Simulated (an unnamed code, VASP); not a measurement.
## Two plane-wave programs on Si7Ge

INCAR

```
  PREC = Accurate
  ENCUT = 520
  EDIFF = 1E-7
  ISMEAR = 0
  SIGMA = 0.03
  LREAL = False
  LASPH = True
  NELM = 100
  ALGO = Normal
  ISIF = 2
  LWAVE = False
  LCHARG = False
  GGA = PS
  NBANDS = 31
```

Contents of KPOINTS:

```
Automatic mesh
0
Gamma
  6 6 6
```

POSCAR

```
Si7Ge
1.0
    5.4591768144      0.0000000000      0.0000000000
    0.0000000000      5.4591768144      0.0000000000
    0.0000000000      0.0000000000      5.4591768144
Si Ge
7 1
Direct
    0.2525976817      0.2525976817      0.3006818543
    0.0000000000      0.5000000000      0.5480841726
    0.5000000000      0.5000000000      0.0480841726
    0.5000000000      0.0000000000      0.5480841726
    0.7474023183      0.2525976817      0.7954864909
    0.7474023183      0.7474023183      0.3006818543
    0.2525976817      0.7474023183      0.7954864909
    0.0000000000      0.0000000000      0.0000000000
```

Input for the unnamed code:

```yaml
crystal:
  lattice:
    - [5.4591768144, 0.0, 0.0]
    - [0.0, 5.4591768144, 0.0]
    - [0.0, 0.0, 5.4591768144]
  atoms:
    - { symbol: Si, position: [0.2525976817, 0.2525976817, 0.3006818543] }
    - { symbol: Si, position: [0.0, 0.5, 0.5480841726] }
    - { symbol: Si, position: [0.5, 0.5, 0.0480841726] }
    - { symbol: Si, position: [0.5, 0.0, 0.5480841726] }
    - { symbol: Si, position: [0.7474023183, 0.2525976817, 0.7954864909] }
    - { symbol: Si, position: [0.7474023183, 0.7474023183, 0.3006818543] }
    - { symbol: Si, position: [0.2525976817, 0.7474023183, 0.7954864909] }
    - { symbol: Ge, position: [0.0, 0.0, 0.0] }
basis:
  ecutwfc: 420
kpoints:
  mp_grid: { grid: [6, 6, 6] }
hamiltonian:
  xc: pbesol
scf:
  occupations: { method: gaussian, width: 0.03 }
output:
  forces: true
  stress: true
  eigenvalues: true
  write_density: true
  write_potential: true
  elf: true
  volumetric_format: npy
```

Change from the starting cell: all Si atoms moved +0.263 Å, as atom 1 along Cartesian [0 0 1].

Alike in both runs: task single point; functional PBEsol; k mesh 6 × 6 × 6; occupations gaussian, width 0.03 eV; no spin polarisation.

|  | VASP | unnamed code |
| --- | --- | --- |
| version | VASP 6.6.1 | unnamed code |
| potentials or method | VASP PAW PBE potentials, release 64 (Si, Ge_d) | scalar-relativistic, plane waves, PAW |
| plane-wave cutoff (eV) | 520 | 420 |
| valence electrons in the cell | 42 | 42 |

|  | VASP | unnamed code | unnamed code less VASP |
| --- | --- | --- | --- |
| gap on the k mesh at the Fermi level (eV) | 0.10 | 0.11 | +0.005 |
| least direct gap on the mesh (eV) | 0.14 | 0.14 | +0.003 |
| pressure (GPa) | 0.7 | 0.6 | -0.06 |
| traceless stress, the component that is largest in VASP (GPa) | -2.67 | -2.69 | -0.015 |
| rms of the force components (eV/Å) | 0.816 | 0.818 | +0.0026 |

VASP's potentials were made for PBE, not for PBEsol. Atom by atom the forces differ by 0.005 eV/Å (rms over components).

Cost of the runs:

|  | unnamed code | VASP |
| --- | --- | --- |
| wall time | 7 s | not given |
| run on | 2 threads | 1 core |
| processor | Intel Xeon 6975P-C (Granite Rapids) | AMD EPYC 9R14 (Zen 4) |
| launch command | `dft run input.yaml --threads 2 --pin off --max-ram 5120MiB --backend cpu --events-out ev --progress --plain --runs-dir out` | `mpirun -np 1 vasp_std > vasp.out` |

Each time is that of a single run on a host shared with other jobs, which can slow it. A run may also have computed things that aren't shown. The unnamed code was a development build. These times show the scale of the cost.
